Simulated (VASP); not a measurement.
Input of a VASP 6.6.1 run:

Contents of INCAR:

```
PREC = Accurate
ENCUT = 500
EDIFF = 1E-6
ISMEAR = 0
SIGMA = 0.1
LREAL = False
LASPH = True
NELM = 120
ALGO = Normal
ISIF = 2
LWAVE = False
LCHARG = False
GGA = PE
NBANDS = 36
GGA_COMPAT = False
```

File KPOINTS:

```
Automatic mesh
0
Gamma
  12 8 10
```

The input POSCAR:

```
Ge
1.0
    3.8492408839      0.0000000000      0.0000000000
    0.0000000000      5.4436486860      0.0000000000
    0.0000000000      0.0000000000      4.2196071087
Ge
4
Direct
    0.0000000000     -0.0080478620      0.0000000000
    0.5000000000      0.2580478620      0.0000000000
    0.5000000000      0.4919521380      0.5000000000
    0.0000000000      0.7580478620      0.5000000000
```

Potentials or basis: VASP PAW PBE potentials, release 64 (Ge_d).

Command:

```console
$ cat potpaw_PBE.64/Ge_d/POTCAR > POTCAR
$ mpirun -np 1 vasp_std > vasp.out
```

(1) Estimate the pressure.

(2) What does it give for the largest force?

Answers

(1) 5.4 GPa.

(2) 0.006 eV/Å.

Caveat: the stress differs along the axes, from -0 to 10 GPa.

Cost: the PBE single point behind this (4 atoms in its input) took 6 min of wall time on one MPI rank of virtual AMD Turin. The host was shared with other jobs.
